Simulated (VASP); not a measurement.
# LiB2C2 (P-3m1) in VASP: further runs

Runs on LiB2C2. Level: PBEsol. Tasks: single point.

Program: VASP 6.6.1. These are calculated values, not measurements. Logs are shortened: lines on timing, memory, paths and dates and some standing lists are left out, and cuts for length are marked.

## 1. The cell of the first run

It takes space group P-3m1 (No. 164, trigonal). The conventional cell has a = 2.715 Å, b = 2.715 Å, c = 7.118 Å, α = 90.00°, β = 90.00°, γ = 120.00°. Li (site symmetry -3m) has 6 C at 2.33 Å and 6 B at 2.37 Å and 6 Li at 2.71 Å within 3.1 Å. B (site symmetry 3m) has 3 C at 1.57 Å within 2.1 Å. Within 2.1 Å of C (site symmetry 3m) lie 3 B at 1.57 Å.

## 2. Single point, PBEsol

INCAR

```
ALGO = Normal
EDIFF = 1E-6
ENCUT = 750
GGA = PS
GGA_COMPAT = False
ISIF = 2
ISMEAR = 1
LASPH = True
LCHARG = False
LREAL = False
LWAVE = False
NBANDS = 16
NELM = 120
PREC = Accurate
SIGMA = 0.1
```

KPOINTS

```
k-points
0
Gamma
  11 11 4
```

POSCAR

```
LiB2C2
1.0
    2.7146440000      0.0000000000      0.0000000000
   -1.3573220000      2.3509506662      0.0000000000
    0.0000000000      0.0000000000      7.1180530000
Li B C
1 2 2
Direct
    0.0000000000      0.0000000000      0.5000000000
    0.3333333333      0.6666666667      0.7498130000
    0.6666666667      0.3333333333      0.2501870000
    0.3333333333      0.6666666667      0.2582190000
    0.6666666667      0.3333333333      0.7417810000
```

Potentials or basis: VASP PAW PBE potentials, release 64 (Li_sv, B, C).

Command:

```bash
$ cat potpaw_PBE.64/Li_sv/POTCAR potpaw_PBE.64/B/POTCAR potpaw_PBE.64/C/POTCAR > POTCAR
$ mpirun -np 1 vasp_std > vasp.out
```

OUTCAR:

```text
EDIFF = 1E-6
   ENCUT = 750
   GGA = PS
   ISIF = 2
   ISMEAR = 1
   LASPH = True
   LREAL = False
   NELM = 120
   PREC = Accurate

 ion  position               nearest neighbor table
   1  0.000  0.000  0.500-   4 2.33   5 2.33   4 2.33   5 2.33   5 2.33   4 2.33   2 2.37   3 2.37
                             2 2.37   3 2.37   2 2.37   3 2.37
   2  0.333  0.667  0.750-   5 1.57   5 1.57   5 1.57   1 2.37   1 2.37   1 2.37
   3  0.667  0.333  0.250-   4 1.57   4 1.57   4 1.57   1 2.37   1 2.37   1 2.37
   4  0.333  0.667  0.258-   3 1.57   3 1.57   3 1.57   1 2.33   1 2.33   1 2.33
   5  0.667  0.333  0.742-   2 1.57   2 1.57   2 1.57   1 2.33   1 2.33   1 2.33

  LATTYP: Found a hexagonal cell.
 ALAT       =     2.7146440000
 C/A-ratio  =     2.6220944625

  Lattice vectors:

 A1 = (   2.7146440000,   0.0000000000,   0.0000000000)
 A2 = (  -1.3573220000,   2.3509506662,   0.0000000000)
 A3 = (   0.0000000000,   0.0000000000,   7.1180530000)

Analysis of symmetry for initial positions (statically):
=====================================================================
 Subroutine PRICEL returns:
 Original cell was already a primitive cell.

 Routine SETGRP: Setting up the symmetry group for a
 hexagonal supercell.

 Subroutine GETGRP returns: Found 12 space group operations
 (whereof 12 operations were pure point group operations)
 out of a pool of 24 trial point group operations.

The static configuration has the point symmetry D_3d.

Analysis of symmetry for dynamics (positions and initial velocities):
=====================================================================
 Subroutine PRICEL returns:
 Original cell was already a primitive cell.

 Routine SETGRP: Setting up the symmetry group for a
 hexagonal supercell.

 Subroutine GETGRP returns: Found 12 space group operations
 (whereof 12 operations were pure point group operations)
 out of a pool of 24 trial point group operations.

The dynamic configuration has the point symmetry D_3d.

 Subroutine INISYM returns: Found 12 space group operations
 (whereof 12 operations are pure point group operations),
 and found     1 'primitive' translations

----------------------------------------------------------------------------------------

                                     Primitive cell

  volume of cell :      45.4274

  direct lattice vectors                    reciprocal lattice vectors
     2.714644000  0.000000000  0.000000000     0.368372427  0.212679920  0.000000000
    -1.357322000  2.350950666  0.000000000     0.000000000  0.425359840  0.000000000
     0.000000000  0.000000000  7.118053000     0.000000000  0.000000000  0.140487855

  length of vectors
     2.714644000  2.714644000  7.118053000     0.425359840  0.425359840  0.140487855

  position of ions in fractional coordinates (direct lattice)
     0.000000000  0.000000000  0.500000000
     0.333333333  0.666666667  0.749813000
     0.666666667  0.333333333  0.250187000
     0.333333333  0.666666667  0.258219000
     0.666666667  0.333333333  0.741781000

  ion indices of the primitive-cell ions
   primitive index   ion index
                 1           1
                 2           2
                 3           3
                 4           4
                 5           5

----------------------------------------------------------------------------------------

 KPOINTS: k-points

Automatic generation of k-mesh.
 Grid dimensions read from file:
 generate k-points for:   11   11    4

 Generating k-lattice:

  Cartesian coordinates                     Fractional coordinates (reciprocal lattice)
     0.033488402  0.019334538  0.000000000     0.090909091  0.000000000  0.000000000
     0.000000000  0.038669076  0.000000000     0.000000000  0.090909091  0.000000000
     0.000000000  0.000000000  0.035121964     0.000000000  0.000000000  0.250000000

  Length of vectors
     0.038669076  0.038669076  0.035121964

  Shift w.r.t. Gamma in fractional coordinates (k-lattice)
     0.000000000  0.000000000  0.000000000

 Subroutine IBZKPT returns following result:
 ===========================================

 Found     58 irreducible k-points:

 Following reciprocal coordinates:
            Coordinates               Weight
  0.000000  0.000000  0.000000      1.000000
  0.090909  0.000000  0.000000      6.000000
  0.181818  0.000000  0.000000      6.000000
  0.272727  0.000000  0.000000      6.000000
  0.363636 -0.000000  0.000000      6.000000
  0.454545  0.000000  0.000000      6.000000
[... 16 lines left out ...]
  0.000000  0.272727  0.250000      6.000000
  0.363636 -0.000000  0.250000      6.000000
 [... further k-points ...]
   k-points           NKPTS =     58   k-points in BZ     NKDIM =     58   number of bands    NBANDS=     16
   number of dos      NEDOS =    301   number of ions     NIONS =      5
   total plane-waves  NPLWV =  36864
   dimension x,y,z NGX =    24 NGY =   24 NGZ =   64
   dimension x,y,z NGXF=    48 NGYF=   48 NGZF=  128
   ions per type =               1   2   2
   NGX,Y,Z   is equivalent  to a cutoff of  14.70, 14.70, 14.95 a.u.
   NGXF,Y,Z  is equivalent  to a cutoff of  29.40, 29.40, 29.90 a.u.
 SYSTEM =  unknown system
   PREC   = accura    normal or accurate (medium, high low for compatibility)
   ISTART =      0    job   : 0-new  1-cont  2-samecut
   ICHARG =      2    charge: 1-file 2-atom 10-const
   ISPIN  =      1    spin polarized calculation?
   LNONCOLLINEAR =      F non collinear calculations
   LSORBIT =      F    spin-orbit coupling
   LASPH  =      T    aspherical Exc in radial PAW
   ENCUT  =  750.0 eV  55.12 Ry    7.42 a.u.   6.06  6.06 15.89*2*pi/ulx,y,z
   NELM   =    120;   NELMIN=  2; NELMDL= -5     # of ELM steps
   EDIFF  = 0.1E-05   stopping-criterion for ELM
   LREAL  =      F    real-space projection
   EDIFFG = 0.1E-04   stopping-criterion for IOM
   NSW    =      0    number of steps for IOM
   IBRION =     -1    ionic relax: 0-MD 1-quasi-New 2-CG
   NFREE  =      0    steps in history (QN), initial steepest desc. (CG)
   ISIF   =      2    stress and relaxation
   ISYM   =      2    0-nonsym 1-usesym 2-fastsym
   POTIM  = 0.5000    time-step for ionic-motion
   TEBEG  =    0.0;   TEEND  =   0.0 temperature during run
   PSTRESS=    0.0 pullay stress
   NELECT =      17.0000    total number of electrons
   NUPDOWN=      -1.0000    fix difference up-down
   EMIN   =  10.00;   EMAX   =-10.00  energy-range for DOS
   EFERMI =   0.00;   METHOD = LEGACY
   ISMEAR =     1;   SIGMA  =   0.10  broadening in eV -4-tet -1-fermi 0-gaus
   EFERMI_NEDOS =   21; number of points for ismear=-14 and -15
   IALGO  =     38    algorithm
   IMIX   =      4    mixing-type and parameters
     AMIX     =   0.40;   BMIX     =  1.00
     AMIX_MAG =   1.60;   BMIX_MAG =  1.00
  volume/ion in A,a.u.               =       9.09        61.31
  Fermi-wavevector in a.u.,A,eV,Ry     =   1.179737  2.229380 18.936314  1.391780
  Thomas-Fermi vector in A             =   2.316043
   LORBIT       =      0    0 simple, 1 ext, 2 COOP (PROOUT), +10 PAW based schemes
   GGA     = PS    functional components
   LHFCALC =     F    Hartree Fock is set to
   AEXX    =    0.0000 exact exchange contribution
   IVDW    =     0    specifies the selected vdW correction
   LEPSILON=     F    determine dielectric tensor
   LRPA    =     F    only Hartree local field effects (RPA)
 non-spin polarized calculation
 Methfessel and Paxton  Order N= 1 SIGMA  =   0.10
  energy-cutoff  :      750.00
  volume of cell :       45.43
 maximum number of plane-waves:      2146
   NGX = 13   NGY = 13   NGZ = 31

 number of electron      17.0000002 magnetization

 Free energy of the ion-electron system (eV)
  ---------------------------------------------------
  ext. energy  EPLUGINS =         0.00000000
  ---------------------------------------------------
  free energy    TOTEN  =       -35.24545695 eV

  energy without entropy =      -35.24382097  energy(sigma->0) =      -35.24491163

 E-fermi :   2.5788     XC(G=0): -10.1906

 val. band max:        2.5701194035   @ k =   0.2727   0.1818   0.0000
 cond. band min:       2.5792513619   @ k =   0.0909   0.0000   0.5000
 fundamental gap:      0.0091319585
 Fermi energy:         2.5788097182

 k-point     1 :       0.0000    0.0000    0.0000
  band No.  band energies     occupation
      1     -41.5164      2.00000
      2     -11.2162      2.00000
      3     -10.9417      2.00000
      4      -2.6266      2.00000
      5      -0.6809      2.00000
      6       3.1849     -0.00000
[... 8 lines left out ...]
     15      13.1648      0.00000
     16      13.8778      0.00000

 k-point     2 :       0.0909    0.0000    0.0000
  band No.  band energies     occupation
      1     -41.5122      2.00000
      2     -11.0614      2.00000
      3     -10.7838      2.00000
      4      -2.4575      2.00000
      5      -0.4933      2.00000
      6       2.4996      1.97592
[... 8 lines left out ...]
     15      13.5041      0.00000
     16      13.5214      0.00000

 k-point     3 :       0.1818    0.0000    0.0000
  band No.  band energies     occupation
      1     -41.5007      2.00000
      2     -10.6005      2.00000
      3     -10.3145      2.00000
      4      -1.9600      2.00000
      5       0.0540      2.00000
      6       0.8617      2.00000
[... 8 lines left out ...]
     15      14.7733      0.00000
     16      15.2852      0.00000
[... 362 lines left out ...]
 k-point    23 :       0.0000    0.2727    0.2500
  band No.  band energies     occupation
      1     -41.4856      2.00000
      2      -9.8133      2.00000
      3      -9.5901      2.00000
      4      -1.3248      2.00000
      5      -0.9775      2.00000
      6      -0.7358      2.00000
[... 8 lines left out ...]
     15      13.7174      0.00000
     16      16.5086      0.00000

 k-point    24 :       0.3636   -0.0000    0.2500
  band No.  band energies     occupation
      1     -41.4717      2.00000
      2      -8.8080      2.00000
      3      -8.5900      2.00000
      4      -3.0991      2.00000
      5      -2.9354      2.00000
      6       0.1748      2.00000
[... 8 lines left out ...]
     15      15.1086      0.00000
     16      16.2905      0.00000

 [... further k-points ...]

------------------------ aborting loop because EDIFF is reached ----------------------------------------

  FORCE on cell =-STRESS in cart. coord.  units (eV):
  Direction    XX          YY          ZZ          XY          YZ          ZX
  --------------------------------------------------------------------------------------
  -------------------------------------------------------------------------------------
  Total       -0.8343874     -0.8343874     -0.4563170      0.0000000      0.0000000      0.0000000
  in kB      -29.4279972    -29.4279972    -16.0938390      0.0000000      0.0000000      0.0000000
  external PRESSURE =     -24.9832778 kB  Pullay stress =       0.0000000 kB

 VOLUME and BASIS-vectors are now :
 -----------------------------------------------------------------------------
  energy-cutoff  :      750.00
  volume of cell :       45.43
      direct lattice vectors                 reciprocal lattice vectors
     2.714644000  0.000000000  0.000000000     0.368372427  0.212679920  0.000000000
    -1.357322000  2.350950666  0.000000000     0.000000000  0.425359840  0.000000000
     0.000000000  0.000000000  7.118053000     0.000000000  0.000000000  0.140487855

 POSITION                                       TOTAL-FORCE (eV/Angst)
 -----------------------------------------------------------------------------------
      0.00000      0.00000      3.55903         0.000000      0.000000      0.000000
     -0.00000      1.56730      5.33721        -0.000000      0.000000      0.004874
      1.35732      0.78365      1.78084        -0.000000      0.000000     -0.004874
     -0.00000      1.56730      1.83802         0.000000      0.000000      0.036977
      1.35732      0.78365      5.28004         0.000000     -0.000000     -0.036977
 -----------------------------------------------------------------------------------
    total drift:                                0.000000      0.000000      0.000000

  FREE ENERGIE OF THE ION-ELECTRON SYSTEM (eV)
  ---------------------------------------------------
  free  energy   TOTEN  =       -35.2454569544 eV

  energy  without entropy=      -35.2438209685  energy(sigma->0) =      -35.24491163
```

It took 69 s on 1 thread of Intel Xeon 8481C, shared host; peak memory 0.22 GiB.

What came out:

```yaml
Free_energy: -35.2455 eV
Pressure: -2.5 GPa
Largest_force: 0.037 eV/Å
Band_gap_on_the_k_mesh: zero (an odd number of electrons rules out a gap without spin polarisation)
```

Forces in eV/Å, atoms in the order of the input:
```
Li   0.000  0.000  0.000
B    0.000  0.000  0.005
B    0.000  0.000 -0.005
C    0.000  0.000  0.037
C    0.000  0.000 -0.037
```

Caveat: the PAW data sets were made with another functional, which shifts forces and pressure a little; an odd number of electrons without spin polarisation forces a metal; a magnetic or distorted state may lie lower.

## 3. Single point, PBEsol

INCAR

```
  PREC = Accurate
  ENCUT = 750
  EDIFF = 1E-6
  ISMEAR = 1
  SIGMA = 0.25
  LREAL = False
  LASPH = True
  NELM = 120
  ALGO = Normal
  ISIF = 2
  LWAVE = False
  LCHARG = False
  GGA = PS
  NBANDS = 16
  GGA_COMPAT = False
```

KPOINTS

```
regular mesh
0
Gamma
  11 11 4
```

POSCAR is that of step 2.

Potentials or basis: VASP PAW PBE potentials, release 64 (Li_sv, B, C).

Command:

```bash
$ cat potpaw_PBE.64/Li_sv/POTCAR potpaw_PBE.64/B/POTCAR potpaw_PBE.64/C/POTCAR > POTCAR
$ mpirun -np 1 vasp_std > vasp.out
```

Wall time 31 s (1 thread of Intel Xeon 8481C, shared host); peak memory 0.22 GiB.

Results (log left out):

```yaml
Free_energy: -35.2462 eV
Pressure: -2.5 GPa
Largest_force: 0.037 eV/Å
Band_gap_on_the_k_mesh: zero (an odd number of electrons rules out a gap without spin polarisation)
```

Forces on the atoms (eV/Å):
```
Li   0.000  0.000  0.000
B    0.000  0.000 -0.003
B    0.000  0.000  0.003
C    0.000  0.000  0.037
C    0.000  0.000 -0.037
```

Stress tensor (GPa, compression positive):
```
-2.92  0.00  0.00
 0.00 -2.92  0.00
 0.00  0.00 -1.53
```

Levels at points of the mesh, in eV from the Fermi level:
```tsv
k point	band 5	band 6	band 7	band 8	band 9	band 10	band 11	band 12	band 13	band 14
(0.00, 0.00, 0.00)	-3.30	0.57	0.57	0.64	0.64	4.93	9.78	9.78	10.21	10.21
(0.00, 0.00, 0.50)	-4.31	0.59	0.59	0.62	0.62	7.28	7.44	9.82	9.82	10.16
```

Caveat: the PAW data sets were made with another functional, which shifts forces and pressure a little; an odd number of electrons without spin polarisation forces a metal; a magnetic or distorted state may lie lower.

## 4. Single point, PBEsol

INCAR

```
  ALGO = Normal
  EDIFF = 1E-6
  ENCUT = 750
  GGA = PS
  GGA_COMPAT = False
  ISIF = 2
  ISMEAR = 1
  LASPH = True
  LCHARG = True
  LELF = True
  LREAL = False
  LVHAR = True
  LWAVE = False
  NBANDS = 16
  NELM = 120
  PREC = Accurate
  SIGMA = 0.15
```

KPOINTS

```
k-points
0
Gamma
  11 11 4
```

POSCAR is that of step 3.

Command:

```bash
$ cat potpaw_PBE.64/Li_sv/POTCAR potpaw_PBE.64/B/POTCAR potpaw_PBE.64/C/POTCAR > POTCAR
$ mpirun -np 1 vasp_std > vasp.out
```

Run time: 44 s. Hardware: 1 thread of Intel Xeon 8481C, shared host; peak memory 0.22 GiB.

The run converged. Its results:

```yaml
Free_energy: -35.2462 eV
Pressure: -2.5 GPa
Largest_force: 0.036 eV/Å
Band_gap_on_the_k_mesh: zero (an odd number of electrons rules out a gap without spin polarisation)
```

Forces in eV/Å, atoms in the order of the input:
```
Li   0.000  0.000  0.000
B    0.000  0.000  0.002
B    0.000  0.000 -0.002
C    0.000  0.000  0.036
C    0.000  0.000 -0.036
```

Stress tensor (GPa, compression positive):
```
-2.90  0.00  0.00
 0.00 -2.90  0.00
 0.00  0.00 -1.60
```

Levels at points of the mesh, in eV from the Fermi level:
| k point | band 7 | band 8 | band 9 | band 10 | band 11 | band 12 |
| --- | --- | --- | --- | --- | --- | --- |
| (0.00, 0.00, 0.00) | 0.59 | 0.66 | 0.66 | 4.95 | 9.80 | 9.80 |
| (0.00, 0.00, 0.50) | 0.61 | 0.64 | 0.64 | 7.30 | 7.47 | 9.84 |

Caveat: the PAW data sets were made with another functional, which shifts forces and pressure a little; an odd number of electrons without spin polarisation forces a metal; a magnetic or distorted state may lie lower.

## 5. Summary

| smearing | gap on the mesh (eV) | pressure (GPa) | largest force (eV/Å) |
| --- | --- | --- | --- |
| methfessel-paxton 0.1 eV | none | -2.5 | 0.04 |
| methfessel-paxton 0.25 eV | none | -2.5 | 0.04 |
| methfessel-paxton 0.15 eV | none | -2.5 | 0.04 |

Alike in all rows: task single point; level PBEsol; potentials or basis VASP PAW PBE potentials, release 64 (Li_sv, B, C); no spin polarisation; cell as given; k mesh 11 × 11 × 4; cutoff (eV) 750.

Caveats: the PAW data sets were made with another functional, which shifts forces and pressure a little; an odd number of electrons without spin polarisation forces a metal; a magnetic or distorted state may lie lower.

Absolute energies hang on the potentials; compare differences alone.

The gap in the log of VASP goes by the Fermi energy; the results here count the filled bands.